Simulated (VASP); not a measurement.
# BeTeS4 (P-6m2) in VASP: relaxation of cell and atoms with PBE

Aim: the relaxation of cell and atoms of BeTeS4 with PBE.

All numbers are computed with VASP 6.6.1; they aren't measurements. Logs are shortened: lines on timing, memory, paths and dates and some standing lists are left out, and cuts for length are marked.

**1. The cell of the first run**

Symmetry: P-6m2, No. 187, hexagonal system. The conventional cell has a = 5.959 Å, b = 5.959 Å, c = 4.622 Å, α = 90.00°, β = 90.00°, γ = 120.00°. Within 3.8 Å of Be (site symmetry -6m2) lie 9 S at 2.90 to 3.44 Å and 3 Te at 3.44 Å. Within 4.7 Å of Te (site symmetry -6m2) lie 3 Be at 3.44 Å and 15 S at 3.44 to 3.77 Å and 2 Te at 4.62 Å. Within 3.8 Å of S (site symmetry -6m2) lie 6 S at 2.86 Å and 3 Te at 3.44 Å and 3 Be at 3.44 Å. Within 3.8 Å of S (site symmetry mm2) lie 6 S at 2.86 to 3.03 Å and 2 Be at 2.90 Å and 4 Te at 3.77 Å.

The cell was generated, and may not be a known phase.

**2. Relaxation of cell and atoms, PBE**

INCAR reads:

```
SYSTEM = BeTeS4
PREC = Accurate ; ENCUT = 600
EDIFF = 1E-7 ; ISMEAR = 0
SIGMA = 0.15 ; LREAL = .FALSE.
LASPH = .TRUE. ; NELM = 120
ALGO = Normal ; ISIF = 3
LWAVE = .FALSE. ; LCHARG = .FALSE.
GGA = PE ; IBRION = 2
NSW = 36 ; EDIFFG = -0.08
GGA_COMPAT = .FALSE. ; NELMIN = 4
```

KPOINTS reads:

```
Automatic mesh
0
G
  3 3 3
  0 0 0
```

POSCAR reads:

```
BeTeS4
1.0
    5.9593332100      0.0000000000      0.0000000000
   -2.9796666000      5.1609339500      0.0000000000
    0.0000000000      0.0000000000      4.6222072200
Be Te S
1 1 4
Direct
    0.3333333300      0.6666666700      0.0000000000
    0.0000000000      0.0000000000      0.0000000000
    0.6666666700      0.3333333300      0.0000000000
    0.5030135000      0.0060270000      0.5000000000
    0.9939730000      0.4969865000      0.5000000000
    0.5030135000      0.4969865000      0.5000000000
```

Potentials or basis: VASP PAW PBE potentials, release 64 (Be, Te, S).

On the command line:

```console
$ cat potpaw_PBE.64/Be/POTCAR potpaw_PBE.64/Te/POTCAR potpaw_PBE.64/S/POTCAR > POTCAR
$ mpirun -np 1 vasp_std > vasp.out
```

OUTCAR:

```text
SYSTEM = BeTeS4
   PREC = Accurate
   ENCUT = 600
   EDIFF = 1E-7
   ISMEAR = 0
   LREAL = .FALSE.
   LASPH = .TRUE.
   NELM = 120
   ISIF = 3
   GGA = PE
   IBRION = 2
   NSW = 36
   EDIFFG = -0.08
   NELMIN = 4

 ion  position               nearest neighbor table
   1  0.333  0.667  0.000-
   2  0.000  0.000  0.000-
   3  0.667  0.333  0.000-
   4  0.503  0.006  0.500-
   5  0.994  0.497  0.500-
   6  0.503  0.497  0.500-

  LATTYP: Found a hexagonal cell.
 ALAT       =     5.9593332100
 C/A-ratio  =     0.7756248991

  Lattice vectors:

 A1 = (   5.9593332100,   0.0000000000,   0.0000000000)
 A2 = (  -2.9796666000,   5.1609339500,   0.0000000000)
 A3 = (   0.0000000000,   0.0000000000,   4.6222072200)

Analysis of symmetry for initial positions (statically):
=====================================================================
 Subroutine PRICEL returns:
 Original cell was already a primitive cell.

 Routine SETGRP: Setting up the symmetry group for a
 hexagonal supercell.

 Subroutine GETGRP returns: Found 12 space group operations
 (whereof 12 operations were pure point group operations)
 out of a pool of 24 trial point group operations.

The static configuration has the point symmetry D_3h.

Analysis of symmetry for dynamics (positions and initial velocities):
=====================================================================
 Subroutine PRICEL returns:
 Original cell was already a primitive cell.

 Routine SETGRP: Setting up the symmetry group for a
 hexagonal supercell.

 Subroutine GETGRP returns: Found 12 space group operations
 (whereof 12 operations were pure point group operations)
 out of a pool of 24 trial point group operations.

The dynamic configuration has the point symmetry D_3h.

 Subroutine INISYM returns: Found 12 space group operations
 (whereof 12 operations are pure point group operations),
 and found     1 'primitive' translations

----------------------------------------------------------------------------------------

                                     Primitive cell

  volume of cell :     142.1593

  direct lattice vectors                    reciprocal lattice vectors
     5.959333210  0.000000000  0.000000000     0.167804008  0.096881689  0.000000000
    -2.979666600  5.160933950  0.000000000     0.000000000  0.193763379  0.000000000
     0.000000000  0.000000000  4.622207220     0.000000000  0.000000000  0.216346856
[... 55 lines left out ...]
   k-points           NKPTS =      6   k-points in BZ     NKDIM =      6   number of bands    NBANDS=     20
   number of dos      NEDOS =    301   number of ions     NIONS =      6
   total plane-waves  NPLWV =  92160
   dimension x,y,z NGX =    48 NGY =   48 NGZ =   40
   dimension x,y,z NGXF=    96 NGYF=   96 NGZF=   80
   ions per type =               1   1   4
   NGX,Y,Z   is equivalent  to a cutoff of  13.39, 13.39, 14.39 a.u.
   NGXF,Y,Z  is equivalent  to a cutoff of  26.78, 26.78, 28.77 a.u.
 SYSTEM =  BeTeS4
   PREC   = accura    normal or accurate (medium, high low for compatibility)
   ISTART =      0    job   : 0-new  1-cont  2-samecut
   ICHARG =      2    charge: 1-file 2-atom 10-const
   ISPIN  =      1    spin polarized calculation?
   LNONCOLLINEAR =      F non collinear calculations
   LSORBIT =      F    spin-orbit coupling
   LASPH  =      T    aspherical Exc in radial PAW
   ENCUT  =  600.0 eV  44.10 Ry    6.64 a.u.  11.90 11.90  9.23*2*pi/ulx,y,z
   NELM   =    120;   NELMIN=  4; NELMDL= -5     # of ELM steps
   EDIFF  = 0.1E-06   stopping-criterion for ELM
   LREAL  =      F    real-space projection
   EDIFFG = -.8E-01   stopping-criterion for IOM
   NSW    =     36    number of steps for IOM
   IBRION =      2    ionic relax: 0-MD 1-quasi-New 2-CG
   NFREE  =      1    steps in history (QN), initial steepest desc. (CG)
   ISIF   =      3    stress and relaxation
   ISYM   =      2    0-nonsym 1-usesym 2-fastsym
   POTIM  = 0.5000    time-step for ionic-motion
   TEBEG  =    0.0;   TEEND  =   0.0 temperature during run
   PSTRESS=    0.0 pullay stress
   NELECT =      32.0000    total number of electrons
   NUPDOWN=      -1.0000    fix difference up-down
   EMIN   =  10.00;   EMAX   =-10.00  energy-range for DOS
   EFERMI =   0.00;   METHOD = LEGACY
   ISMEAR =     0;   SIGMA  =   0.15  broadening in eV -4-tet -1-fermi 0-gaus
   EFERMI_NEDOS =   21; number of points for ismear=-14 and -15
   IALGO  =     38    algorithm
   IMIX   =      4    mixing-type and parameters
     AMIX     =   0.40;   BMIX     =  1.00
     AMIX_MAG =   1.60;   BMIX_MAG =  1.00
  volume/ion in A,a.u.               =      23.69       159.89
  Fermi-wavevector in a.u.,A,eV,Ry     =   0.995863  1.881909 13.493490  0.991744
  Thomas-Fermi vector in A             =   2.127912
   LORBIT       =      0    0 simple, 1 ext, 2 COOP (PROOUT), +10 PAW based schemes
   GGA     = PE    functional components
   LHFCALC =     F    Hartree Fock is set to
   AEXX    =    0.0000 exact exchange contribution
   IVDW    =     0    specifies the selected vdW correction
   LEPSILON=     F    determine dielectric tensor
   LRPA    =     F    only Hartree local field effects (RPA)
 conjugate gradient relaxation of ions
 non-spin polarized calculation
 Gauss-broadening in eV      SIGMA  =   0.15
  energy-cutoff  :      600.00
  volume of cell :      142.16
 maximum number of plane-waves:      4776
 NGX is ok and might be reduce to    48

--------------------------------------- Ionic step        1  -------------------------------------------

 number of electron      32.0000001 magnetization

 Free energy of the ion-electron system (eV)
  ---------------------------------------------------
  ext. energy  EPLUGINS =         0.00000000
  ---------------------------------------------------
  free energy    TOTEN  =       -16.26036751 eV

  energy without entropy =      -16.18582126  energy(sigma->0) =      -16.22309438

 E-fermi :   3.4791     XC(G=0):  -9.2183

 val. band max:        3.4462376294   @ k =   0.3333   0.3333   0.0000
 cond. band min:       3.6067786113   @ k =   0.3333   0.3333   0.0000
 fundamental gap:      0.1605409820
 Fermi energy:         3.4791226096

 k-point     1 :       0.0000    0.0000    0.0000
  band No.  band energies     occupation
      1     -10.5080      2.00000
      2      -7.7458      2.00000
      3      -7.7458      2.00000
      4      -7.7106      2.00000
      5      -6.4055      2.00000
      6      -1.4143      2.00000
[... 246 lines left out ...]
--------------------------------------- Ionic step        4  -------------------------------------------

 number of electron      31.9999998 magnetization

 Free energy of the ion-electron system (eV)
  ---------------------------------------------------
  ext. energy  EPLUGINS =         0.00000000
  ---------------------------------------------------
  free energy    TOTEN  =       -18.11220119 eV

  energy without entropy =      -18.07311263  energy(sigma->0) =      -18.09265691

 E-fermi :   7.3423     XC(G=0): -10.6570

 val. band max:        7.2749851921   @ k =   0.0000   0.0000   0.0000
 cond. band min:       7.3561133971   @ k =   0.3333  -0.0000   0.0000
 fundamental gap:      0.0811282050
 Fermi energy:         7.3423279140

 k-point     1 :       0.0000    0.0000    0.0000
  band No.  band energies     occupation
      1      -9.3552      2.00000
      2      -4.7396      2.00000
      3      -4.7396      2.00000
      4      -4.3857      2.00000
      5      -3.0595      2.00000
      6       0.4339      2.00000
[... 160 lines left out ...]
  FREE ENERGIE OF THE ION-ELECTRON SYSTEM (eV)
  ---------------------------------------------------
  free  energy   TOTEN  =       -18.1122011920 eV

  energy  without entropy=      -18.0731126338  energy(sigma->0) =      -18.09265691

 reached required accuracy - stopping structural energy minimisation
```

OSZICAR:

```text
N       E                     dE             d eps       ncg     rms          rms(c)
DAV:   1     0.163838466014E+03    0.16384E+03   -0.13784E+04   240   0.148E+03
DAV:   2    -0.164968114895E+01   -0.16549E+03   -0.16082E+03   328   0.216E+02
DAV:   3    -0.161094330840E+02   -0.14460E+02   -0.13682E+02   300   0.696E+01
[... 48 lines left out ...]
DAV:   5    -0.181122114953E+02    0.30701E-04   -0.41491E-05   284   0.421E-02    0.108E-01
DAV:   6    -0.181121985908E+02    0.12905E-04   -0.57262E-05   292   0.388E-02    0.319E-02
DAV:   7    -0.181122007203E+02   -0.21295E-05   -0.40394E-06   344   0.130E-02    0.110E-02
DAV:   8    -0.181122011643E+02   -0.44406E-06   -0.52721E-07   252   0.451E-03    0.283E-03
DAV:   9    -0.181122011920E+02   -0.27611E-07   -0.50128E-08   120   0.155E-03
   4 F= -.18112201E+02 E0= -.18092657E+02  d E =-.185183E+01
```

CONTCAR:

```text
BeTeS4
   1.00000000000000
     5.4123669752181112   -0.0000000005299101    0.0000000000000000
    -2.7061834835268868    4.6872472957873068    0.0000000000000000
     0.0000000000000000    0.0000000000000000    4.0328863761657390
  Be              Te              S
     1     1     4
Direct
     0.3333333300000021    0.6666666699999979    0.0000000000000000
     0.0000000000000000    0.0000000000000000    0.0000000000000000
     0.6666666699999979    0.3333333300000021    0.0000000000000000
     0.5032581352463412    0.0065162704926659    0.5000000000000000
     0.9934837295073273    0.4967418647536587    0.5000000000000000
     0.5032581352463315    0.4967418647536753    0.5000000000000000

  0.00000000E+00  0.00000000E+00  0.00000000E+00
  0.00000000E+00  0.00000000E+00  0.00000000E+00
  0.00000000E+00  0.00000000E+00  0.00000000E+00
  0.00000000E+00  0.00000000E+00  0.00000000E+00
  0.00000000E+00  0.00000000E+00  0.00000000E+00
  0.00000000E+00  0.00000000E+00  0.00000000E+00
```

Wall time 1.7 min (1 thread of Intel Xeon (Emerald Rapids), shared host); peak memory 0.31 GiB.

Results:

```
Free energy                           : -18.1122 eV
Relaxed volume                        : 17.05 Å³/atom
Relaxed cell                          : a = 5.412 Å, b = 5.412 Å, c = 4.033 Å, α = 90.00°, β = 90.00°, γ = 120.00°
Space group after relaxing (to 0.1 Å) : P-6m2 (No. 187)
Energy gained by relaxing             : 308.6 meV/atom
Ionic steps                           : 4
Pressure after relaxing               : 0.2 GPa
Largest force after relaxing          : 0.018 eV/Å
Band gap on the k mesh                : zero (bands 16 and 17 overlap by 1.28 eV)
```

Forces in eV/Å, atoms in the order of the input:
```
Be   0.000  0.000  0.000
Te   0.000  0.000  0.000
S    0.000  0.000  0.000
S    0.000 -0.018  0.000
S    0.016  0.009  0.000
S   -0.016  0.009  0.000
```

Stress tensor (GPa, compression positive):
```
 0.62  0.00  0.00
 0.00  0.62  0.00
 0.00  0.00 -0.68
```

The path:
```
step  energy change (eV)  largest force (eV/Å)  pressure (GPa)  volume (Å³)
   1              0.0000                0.0387          -10.94       142.16
   2             -1.7081                0.0179           -4.49       111.36
   3             -1.8492                0.0100           -0.59       103.55
   4             -1.8518                0.0185            0.19       102.31
```

Final structure:
```
CELL_PARAMETERS angstrom
5.41237 0.00000 0.00000
-2.70618 4.68725 0.00000
0.00000 0.00000 4.03289
ATOMIC_POSITIONS crystal
Be 0.33333 0.66667 0.00000
Te 0.00000 0.00000 0.00000
S 0.66667 0.33333 0.00000
S 0.50326 0.00652 0.50000
S 0.99348 0.49674 0.50000
S 0.50326 0.49674 0.50000
```

Levels at points of the mesh, in eV from the Fermi level:
| k point | band 14 | band 15 | band 16 | band 17 | band 18 | band 19 |
| --- | --- | --- | --- | --- | --- | --- |
| (0.00, 0.00, 0.00) | -1.24 | -0.07 | -0.07 | 0.80 | 1.25 | 1.35 |

Caveat: the k points lie up to 0.52 Å⁻¹ apart in the final cell, too coarse for converged energies and pressures of a metal; the volume moved by over 15 % at a fixed basis, so the end points are rough; spin-orbit coupling is left out, which moves the levels of the heavy elements.

The gap in the log of VASP goes by the Fermi energy; the results here count the filled bands.